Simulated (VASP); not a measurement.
# K3TaO3 (P6_3/mcm) in VASP: relaxation of cell and atoms with PBE

Aim: the relaxation of cell and atoms of K3TaO3 with PBE.

All numbers are computed with VASP 6.6.1; they aren't measurements. Logs are shortened: lines on timing, memory, paths and dates and some standing lists are left out, and cuts for length are marked.

## (1) The cell of the first run

It takes space group P6_3/mcm (No. 193, hexagonal). Conventional cell: a = 8.040 Å, b = 8.040 Å, c = 5.200 Å, α = 90.00°, β = 90.00°, γ = 120.00°. K (site symmetry m2m) has 5 O at 2.65 to 3.36 Å and 2 K at 3.24 Å and 2 Ta at 3.32 Å within 3.5 Å. Ta (site symmetry -3m) has 6 O at 2.08 Å and 2 Ta at 2.60 Å within 2.8 Å. Within 3.1 Å of O (site symmetry m2m) lie 2 Ta at 2.08 Å and 4 K at 2.65 to 2.97 Å and 6 O at 2.81 to 3.07 Å.

## (2) Relaxation of cell and atoms, PBE

The input, INCAR:

```
SYSTEM = K3TaO3
ALGO = Normal
EDIFF = 1E-7
EDIFFG = -0.08
ENCUT = 700
GGA = PE
GGA_COMPAT = .FALSE.
IBRION = 2
ISIF = 3
ISMEAR = 0
LASPH = .TRUE.
LCHARG = .FALSE.
LREAL = .FALSE.
LWAVE = .FALSE.
NELM = 120
NELMIN = 4
NSW = 36
PREC = Accurate
SIGMA = 0.15
```

The input, KPOINTS:

```
k-points
0
G
  2 2 3
  0 0 0
```

The input, POSCAR:

```
K3TaO3
1.0
    8.0400000000      0.0000000000      0.0000000000
   -4.0200000000      6.9628442500      0.0000000000
    0.0000000000      0.0000000000      5.2000000000
K Ta O
6 2 6
Direct
    0.0000000000      0.6200000000      0.2500000000
    0.3800000000      0.0000000000      0.7500000000
    0.3800000000      0.3800000000      0.2500000000
    0.6200000000      0.6200000000      0.7500000000
    0.0000000000      0.3800000000      0.7500000000
    0.6200000000      0.0000000000      0.2500000000
    0.0000000000      0.0000000000      0.0000000000
    0.0000000000      0.0000000000      0.5000000000
    0.7980000000      0.0000000000      0.7500000000
    0.2020000000      0.2020000000      0.7500000000
    0.7980000000      0.7980000000      0.2500000000
    0.0000000000      0.2020000000      0.2500000000
    0.2020000000      0.0000000000      0.2500000000
    0.0000000000      0.7980000000      0.7500000000
```

Potentials or basis: VASP PAW PBE potentials, release 64 (K_sv, Ta_sv_GW, O).

On the command line:

```sh
$ cat potpaw_PBE.64/K_sv/POTCAR potpaw_PBE.64/Ta_sv_GW/POTCAR potpaw_PBE.64/O/POTCAR > POTCAR
$ mpirun -np 1 vasp_std > vasp.out
```

OUTCAR:

```text
SYSTEM = K3TaO3
   EDIFF = 1E-7
   EDIFFG = -0.08
   ENCUT = 700
   GGA = PE
   IBRION = 2
   ISIF = 3
   ISMEAR = 0
   LASPH = .TRUE.
   LREAL = .FALSE.
   NELM = 120
   NELMIN = 4
   NSW = 36
   PREC = Accurate

 ion  position               nearest neighbor table
   1  0.000  0.620  0.250-  11 2.65  13 2.65   5 3.24   5 3.24   8 3.32   7 3.32
   2  0.380  0.000  0.750-  10 2.65  14 2.65   6 3.24   6 3.24   8 3.32   7 3.32
   3  0.380  0.380  0.250-  12 2.65  13 2.65   4 3.24   4 3.24   8 3.32   7 3.32
   4  0.620  0.620  0.750-  14 2.65   9 2.65   3 3.24   3 3.24   8 3.32   7 3.32
   5  0.000  0.380  0.750-  10 2.65   9 2.65   1 3.24   1 3.24   8 3.32   7 3.32
   6  0.620  0.000  0.250-  11 2.65  12 2.65   2 3.24   2 3.24   8 3.32   7 3.32
   7  0.000  0.000  0.000-   9 2.08  13 2.08  11 2.08  12 2.08  10 2.08  14 2.08   8 2.60   8 2.60
                             2 3.32   6 3.32   3 3.32   4 3.32   5 3.32   1 3.32
   8  0.000  0.000  0.500-   9 2.08  13 2.08  11 2.08  12 2.08  10 2.08  14 2.08   7 2.60   7 2.60
                             2 3.32   6 3.32   3 3.32   4 3.32   5 3.32   1 3.32
   9  0.798  0.000  0.750-   7 2.08   8 2.08   4 2.65   5 2.65
  10  0.202  0.202  0.750-   7 2.08   8 2.08   5 2.65   2 2.65
  11  0.798  0.798  0.250-   7 2.08   8 2.08   1 2.65   6 2.65
  12  0.000  0.202  0.250-   7 2.08   8 2.08   3 2.65   6 2.65
  13  0.202  0.000  0.250-   7 2.08   8 2.08   1 2.65   3 2.65
  14  0.000  0.798  0.750-   7 2.08   8 2.08   4 2.65   2 2.65

  LATTYP: Found a hexagonal cell.
 ALAT       =     8.0400000000
 C/A-ratio  =     0.6467661692

  Lattice vectors:

 A1 = (   8.0400000000,   0.0000000000,   0.0000000000)
 A2 = (  -4.0200000000,   6.9628442500,   0.0000000000)
 A3 = (   0.0000000000,   0.0000000000,   5.2000000000)

Analysis of symmetry for initial positions (statically):
=====================================================================
 Subroutine PRICEL returns:
 Original cell was already a primitive cell.

 Routine SETGRP: Setting up the symmetry group for a
 hexagonal supercell.

 Subroutine GETGRP returns: Found 24 space group operations
 (whereof 12 operations were pure point group operations)
 out of a pool of 24 trial point group operations.

The static configuration has the point symmetry D_3d.
 The point group associated with its full space group is D_6h.

Analysis of symmetry for dynamics (positions and initial velocities):
=====================================================================
 Subroutine PRICEL returns:
 Original cell was already a primitive cell.

 Routine SETGRP: Setting up the symmetry group for a
 hexagonal supercell.

 Subroutine GETGRP returns: Found 24 space group operations
 (whereof 12 operations were pure point group operations)
 out of a pool of 24 trial point group operations.

The dynamic configuration has the point symmetry D_3d.
 The point group associated with its full space group is D_6h.

 Subroutine INISYM returns: Found 24 space group operations
 (whereof 12 operations are pure point group operations),
 and found     1 'primitive' translations

----------------------------------------------------------------------------------------

                                     Primitive cell

  volume of cell :     291.1026

  direct lattice vectors                    reciprocal lattice vectors
     8.040000000  0.000000000  0.000000000     0.124378109  0.071809735  0.000000000
    -4.020000000  6.962844250  0.000000000     0.000000000  0.143619470  0.000000000
     0.000000000  0.000000000  5.200000000     0.000000000  0.000000000  0.192307692

  length of vectors
     8.040000000  8.040000003  5.200000000     0.143619470  0.143619470  0.192307692

  position of ions in fractional coordinates (direct lattice)
     0.000000000  0.620000000  0.250000000
     0.380000000  0.000000000  0.750000000
     0.380000000  0.380000000  0.250000000
     0.620000000  0.620000000  0.750000000
     0.000000000  0.380000000  0.750000000
     0.620000000  0.000000000  0.250000000
     0.000000000  0.000000000  0.000000000
     0.000000000  0.000000000  0.500000000
     0.798000000  0.000000000  0.750000000
     0.202000000  0.202000000  0.750000000
     0.798000000  0.798000000  0.250000000
     0.000000000  0.202000000  0.250000000
     0.202000000  0.000000000  0.250000000
     0.000000000  0.798000000  0.750000000

  ion indices of the primitive-cell ions
   primitive index   ion index
                 1           1
                 2           2
                 3           3
                 4           4
                 5           5
                 6           6
                 7           7
                 8           8
                 9           9
                10          10
                11          11
                12          12
                13          13
                14          14

----------------------------------------------------------------------------------------

 KPOINTS: k-points

Automatic generation of k-mesh.
 Grid dimensions read from file:
 generate k-points for:    2    2    3

 Generating k-lattice:

  Cartesian coordinates                     Fractional coordinates (reciprocal lattice)
     0.062189055  0.035904867  0.000000000     0.500000000  0.000000000  0.000000000
     0.000000000  0.071809735  0.000000000     0.000000000  0.500000000  0.000000000
     0.000000000  0.000000000  0.064102564     0.000000000  0.000000000  0.333333333

  Length of vectors
     0.071809735  0.071809735  0.064102564

  Shift w.r.t. Gamma in fractional coordinates (k-lattice)
     0.000000000  0.000000000  0.000000000

 Subroutine IBZKPT returns following result:
 ===========================================

 Found      4 irreducible k-points:

 Following reciprocal coordinates:
            Coordinates               Weight
  0.000000  0.000000  0.000000      1.000000
  0.500000  0.000000  0.000000      3.000000
  0.000000  0.000000  0.333333      2.000000
  0.500000  0.000000  0.333333      6.000000
   k-points           NKPTS =      4   k-points in BZ     NKDIM =      4   number of bands    NBANDS=     69
   number of dos      NEDOS =    301   number of ions     NIONS =     14
   total plane-waves  NPLWV = 235200
   dimension x,y,z NGX =    70 NGY =   70 NGZ =   48
   dimension x,y,z NGXF=   140 NGYF=  140 NGZF=   96
   ions per type =               6   2   6
   NGX,Y,Z   is equivalent  to a cutoff of  14.47, 14.47, 15.35 a.u.
   NGXF,Y,Z  is equivalent  to a cutoff of  28.95, 28.95, 30.69 a.u.
 SYSTEM =  K3TaO3
   PREC   = accura    normal or accurate (medium, high low for compatibility)
   ISTART =      0    job   : 0-new  1-cont  2-samecut
   ICHARG =      2    charge: 1-file 2-atom 10-const
   ISPIN  =      1    spin polarized calculation?
   LNONCOLLINEAR =      F non collinear calculations
   LSORBIT =      F    spin-orbit coupling
   LASPH  =      T    aspherical Exc in radial PAW
   ENCUT  =  700.0 eV  51.45 Ry    7.17 a.u.  17.34 17.34 11.22*2*pi/ulx,y,z
   NELM   =    120;   NELMIN=  4; NELMDL= -5     # of ELM steps
   EDIFF  = 0.1E-06   stopping-criterion for ELM
   LREAL  =      F    real-space projection
   EDIFFG = -.8E-01   stopping-criterion for IOM
   NSW    =     36    number of steps for IOM
   IBRION =      2    ionic relax: 0-MD 1-quasi-New 2-CG
   NFREE  =      1    steps in history (QN), initial steepest desc. (CG)
   ISIF   =      3    stress and relaxation
   ISYM   =      2    0-nonsym 1-usesym 2-fastsym
   POTIM  = 0.5000    time-step for ionic-motion
   TEBEG  =    0.0;   TEEND  =   0.0 temperature during run
   PSTRESS=    0.0 pullay stress
   NELECT =     116.0000    total number of electrons
   NUPDOWN=      -1.0000    fix difference up-down
   EMIN   =  10.00;   EMAX   =-10.00  energy-range for DOS
   EFERMI =   0.00;   METHOD = LEGACY
   ISMEAR =     0;   SIGMA  =   0.15  broadening in eV -4-tet -1-fermi 0-gaus
   EFERMI_NEDOS =   21; number of points for ismear=-14 and -15
   IALGO  =     38    algorithm
   IMIX   =      4    mixing-type and parameters
     AMIX     =   0.40;   BMIX     =  1.00
     AMIX_MAG =   1.60;   BMIX_MAG =  1.00
  volume/ion in A,a.u.               =      20.79       140.32
  Fermi-wavevector in a.u.,A,eV,Ry     =   1.204700  2.276552 19.746154  1.451301
  Thomas-Fermi vector in A             =   2.340417
   LORBIT       =      0    0 simple, 1 ext, 2 COOP (PROOUT), +10 PAW based schemes
   GGA     = PE    functional components
   LHFCALC =     F    Hartree Fock is set to
   AEXX    =    0.0000 exact exchange contribution
   IVDW    =     0    specifies the selected vdW correction
   LEPSILON=     F    determine dielectric tensor
   LRPA    =     F    only Hartree local field effects (RPA)
 conjugate gradient relaxation of ions
 non-spin polarized calculation
 Gauss-broadening in eV      SIGMA  =   0.15
  energy-cutoff  :      700.00
  volume of cell :      291.10
 maximum number of plane-waves:     12264
 NGX is ok and might be reduce to    70

--------------------------------------- Ionic step        1  -------------------------------------------

 number of electron     116.0000009 magnetization

 Free energy of the ion-electron system (eV)
  ---------------------------------------------------
  ext. energy  EPLUGINS =         0.00000000
  ---------------------------------------------------
  free energy    TOTEN  =       -87.59640007 eV

  energy without entropy =      -87.53203515  energy(sigma->0) =      -87.56421761

------------------------ aborting loop because EDIFF is reached ----------------------------------------

  FORCE on cell =-STRESS in cart. coord.  units (eV):
  Direction    XX          YY          ZZ          XY          YZ          ZX
  --------------------------------------------------------------------------------------
  -------------------------------------------------------------------------------------
  Total        9.2071346      9.2071346      4.7966886      0.0000000      0.0000000      0.0000000
  in kB       50.6744449     50.6744450     26.4001282      0.0000000      0.0000000      0.0000000
  external PRESSURE =      42.5830061 kB  Pullay stress =       0.0000000 kB
[... 125 lines left out ...]
  FREE ENERGIE OF THE ION-ELECTRON SYSTEM (eV)
  ---------------------------------------------------
  free  energy   TOTEN  =       -87.8256642089 eV

  energy  without entropy=      -87.7613324049  energy(sigma->0) =      -87.79349831

[... ionic steps 4 to 17 ...]

--------------------------------------- Ionic step       18  -------------------------------------------

 number of electron     116.0000017 magnetization

------------------------ aborting loop because EDIFF is reached ----------------------------------------

  FORCE on cell =-STRESS in cart. coord.  units (eV):
  Direction    XX          YY          ZZ          XY          YZ          ZX
  --------------------------------------------------------------------------------------
  -------------------------------------------------------------------------------------
  Total       -0.4888425     -0.4888425      1.9673089      0.0000000      0.0000000      0.0000000
  in kB       -1.7733447     -1.7733447      7.1366890      0.0000000      0.0000000      0.0000000
  external PRESSURE =       1.1966665 kB  Pullay stress =       0.0000000 kB
[... 81 lines left out ...]
  energy  without entropy=      -89.0503276081  energy(sigma->0) =      -89.07231900

--------------------------------------- Ionic step       20  -------------------------------------------

 number of electron     115.9999996 magnetization

 Free energy of the ion-electron system (eV)
  ---------------------------------------------------
  ext. energy  EPLUGINS =         0.00000000
  ---------------------------------------------------
  free energy    TOTEN  =       -89.09884521 eV

  energy without entropy =      -89.05365429  energy(sigma->0) =      -89.07624975

 E-fermi :   1.5749     XC(G=0):  -7.0011

 val. band max:        1.4458139136   @ k =   0.5000   0.0000   0.3333
 cond. band min:       1.7433250760   @ k =   0.0000   0.0000   0.3333
 fundamental gap:      0.2975111624
 Fermi energy:         1.5749038878

 k-point     1 :       0.0000    0.0000    0.0000
  band No.  band energies     occupation
      1     -68.2001      2.00000
      2     -68.0481      2.00000
      3     -35.5981      2.00000
      4     -34.8742      2.00000
      5     -34.8742      2.00000
      6     -34.5546      2.00000
[... 61 lines left out ...]
     68       4.6535      0.00000
     69       5.0790      0.00000

 k-point     2 :       0.5000    0.0000    0.0000
  band No.  band energies     occupation
      1     -68.2001      2.00000
      2     -68.0481      2.00000
      3     -35.5981      2.00000
      4     -34.8742      2.00000
      5     -34.8742      2.00000
      6     -34.5547      2.00000
[... 61 lines left out ...]
     68       4.3041      0.00000
     69       4.4392      0.00000

 k-point     3 :       0.0000    0.0000    0.3333
  band No.  band energies     occupation
      1     -68.1624      2.00000
      2     -68.0864      2.00000
      3     -35.1635      2.00000
      4     -34.7967      2.00000
      5     -34.7967      2.00000
      6     -34.6370      2.00000
[... 61 lines left out ...]
     68       3.9464      0.00000
     69       3.9464      0.00000

 k-point     4 :       0.5000    0.0000    0.3333
  band No.  band energies     occupation
      1     -68.1624      2.00000
      2     -68.0865      2.00000
      3     -35.1635      2.00000
      4     -34.7967      2.00000
      5     -34.7966      2.00000
      6     -34.6371      2.00000
[... 102 lines left out ...]
  FREE ENERGIE OF THE ION-ELECTRON SYSTEM (eV)
  ---------------------------------------------------
  free  energy   TOTEN  =       -89.0988452111 eV

  energy  without entropy=      -89.0536542943  energy(sigma->0) =      -89.07624975

 reached required accuracy - stopping structural energy minimisation
```

Run time: 54 min. Hardware: 1 thread of Intel Xeon Platinum 8488C (Sapphire Rapids), shared host; peak memory 0.65 GiB.

What came out:

```
Free energy                           : -89.0988 eV
Relaxed volume                        : 31.28 Å³/atom
Relaxed cell                          : a = 9.836 Å, b = 9.836 Å, c = 5.227 Å, α = 90.00°, β = 90.00°, γ = 120.00°
Space group after relaxing (to 0.1 Å) : P6_3/mcm (No. 193)
Energy gained by relaxing             : 107.3 meV/atom
Ionic steps                           : 20
Pressure after relaxing               : 0.1 GPa
Largest force after relaxing          : 0.033 eV/Å
Band gap on the k mesh                : zero (bands 58 and 59 overlap by 0.62 eV)
```

Forces on the atoms (eV/Å):
```
K   -0.017  0.029  0.000
K   -0.033  0.000  0.000
K   -0.017 -0.029  0.000
K    0.017  0.029  0.000
K    0.017 -0.029  0.000
K    0.033  0.000  0.000
Ta   0.000  0.000  0.000
Ta   0.000  0.000  0.000
O    0.008  0.000  0.000
O   -0.004 -0.007  0.000
O    0.004  0.007  0.000
O    0.004 -0.007  0.000
O   -0.008  0.000  0.000
O   -0.004  0.007  0.000
```

The path:
```tsv
step	energy change (eV)	largest force (eV/Å)	pressure (GPa)	volume (Å³)
1	0.0000	0.3267	4.26	291.10
2	-0.1832	1.1145	-1.75	314.99
3	-0.2293	0.7629	-0.07	307.19
4	-0.3814	0.5297	0.21	313.18
5	-0.5008	0.3951	0.98	323.41
6	-0.5042	0.4359	1.17	325.50
7	-0.6121	0.4655	0.07	339.21
8	-0.6711	0.4919	-1.11	357.76
9	-0.7539	0.4553	-0.50	363.67
10	-0.8161	0.4233	0.49	372.78
11	-0.9266	0.3798	0.30	382.45
12	-1.1939	0.3153	-0.05	412.11
13	-1.3768	0.4398	-0.20	474.37
14	-1.3836	0.4096	-0.16	463.26
15	-1.4492	0.2061	-0.79	456.35
16	-1.4501	0.2106	-0.86	455.46
17	-1.4848	0.1499	-0.09	444.39
18	-1.4863	0.1334	0.12	441.66
19	-1.4979	0.0879	0.08	439.92
20	-1.5024	0.0334	0.05	437.93
```

Final structure:
```yaml
crystal:
  lattice:
    - [9.83600, 0.00000, 0.00000]
    - [-4.91800, 8.51823, 0.00000]
    - [0.00000, 0.00000, 5.22682]
  atoms:
    - { symbol: K, position: [0.00000, 0.67014, 0.25000] }
    - { symbol: K, position: [0.32986, 0.00000, 0.75000] }
    - { symbol: K, position: [0.32986, 0.32986, 0.25000] }
    - { symbol: K, position: [0.67014, 0.67014, 0.75000] }
    - { symbol: K, position: [0.00000, 0.32986, 0.75000] }
    - { symbol: K, position: [0.67014, 0.00000, 0.25000] }
    - { symbol: Ta, position: [0.00000, 0.00000, 0.00000] }
    - { symbol: Ta, position: [0.00000, 0.00000, 0.50000] }
    - { symbol: O, position: [0.83722, 0.00000, 0.75000] }
    - { symbol: O, position: [0.16278, 0.16278, 0.75000] }
    - { symbol: O, position: [0.83722, 0.83722, 0.25000] }
    - { symbol: O, position: [0.00000, 0.16278, 0.25000] }
    - { symbol: O, position: [0.16278, 0.00000, 0.25000] }
    - { symbol: O, position: [0.00000, 0.83722, 0.75000] }
```

Levels at points of the mesh, in eV from the Fermi level:
| k point | band 54 | band 55 | band 56 | band 57 | band 58 | band 59 | band 60 | band 61 | band 62 | band 63 |
| --- | --- | --- | --- | --- | --- | --- | --- | --- | --- | --- |
| (0.00, 0.00, 0.00) | -3.87 | -3.42 | -3.21 | -1.41 | -0.95 | 0.35 | 0.69 | 0.69 | 1.28 | 1.28 |
| (0.50, 0.00, 0.00) | -3.89 | -3.42 | -3.21 | -1.27 | -0.64 | -0.46 | 0.71 | 1.19 | 1.28 | 1.28 |

Caveat: the k points lie up to 0.40 Å⁻¹ apart in the final cell, too coarse for converged energies and pressures of a metal; the volume moved by over 15 % at a fixed basis, so the end points are rough; spin-orbit coupling is left out, which moves the levels of the heavy elements; the relaxation stopped at a loose force limit of 0.08 eV/Å, so its end isn't a converged minimum.

The gap in the log of VASP goes by the Fermi energy; the results here count the filled bands.